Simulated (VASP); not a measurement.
MgSi3N:

```
Mg Si N
1.0
     4.24483    0.00000    0.00000
     0.00000    4.24483    0.00000
     0.00000    0.00000    4.24483
Mg Si N
1 3 1
Direct
  0.00000 0.00000 0.00000
  0.00000 0.50000 0.50000
  0.50000 0.00000 0.50000
  0.50000 0.50000 0.00000
  0.50000 0.50000 0.50000
```

The cell was generated, and may not be a known phase.

| Item | Value |
| --- | --- |
| Program | VASP 6.6.1 |
| Task | relaxation of cell and atoms |
| Functional | PBE |
| Potentials or basis | VASP PAW PBE potentials, release 64 (Mg, Si, N) |
| Cutoff | 600 eV |
| k mesh | 4 × 4 × 4 |
| Occupations | gaussian, width 0.1 eV |
| Spin | no spin polarisation |

At the start: pressure -5.2 GPa; volume 15.30 Å³/atom.

**Question.** Where does the relaxation end?

**Answer.** Over 3 steps the energy falls by 16.1 meV/atom and the volume is 14.36 Å³/atom (-6.1 %); space group Pm-3m (No. 221, to 0.1 Å) before and after.

The path:
| step | energy change (eV) | largest force (eV/Å) | pressure (GPa) | volume (Å³) |
| --- | --- | --- | --- | --- |
| 1 | 0.0000 | 0.0000 | -5.20 | 76.49 |
| 2 | -0.0784 | 0.0000 | 0.92 | 71.12 |
| 3 | -0.0803 | 0.0000 | 0.01 | 71.79 |

Final structure:
```
CELL_PARAMETERS angstrom
4.15620 0.00000 0.00000
0.00000 4.15620 0.00000
0.00000 0.00000 4.15620
ATOMIC_POSITIONS crystal
Mg 0.00000 0.00000 0.00000
Si 0.00000 0.50000 0.50000
Si 0.50000 0.00000 0.50000
Si 0.50000 0.50000 0.00000
N 0.50000 0.50000 0.50000
```

Caveat: the k points lie up to 0.38 Å⁻¹ apart in the final cell, too coarse for converged energies and pressures of a metal; an odd number of electrons without spin polarisation forces a metal; a magnetic or distorted state may lie lower.

Time and hardware: the PBE cell relaxation behind this (5 atoms in its input) needed 54 s of wall time on one MPI rank of Intel Xeon 8481C. The command was `mpirun -np 1 vasp_std > vasp.out`. The host was shared, so the time is rough.
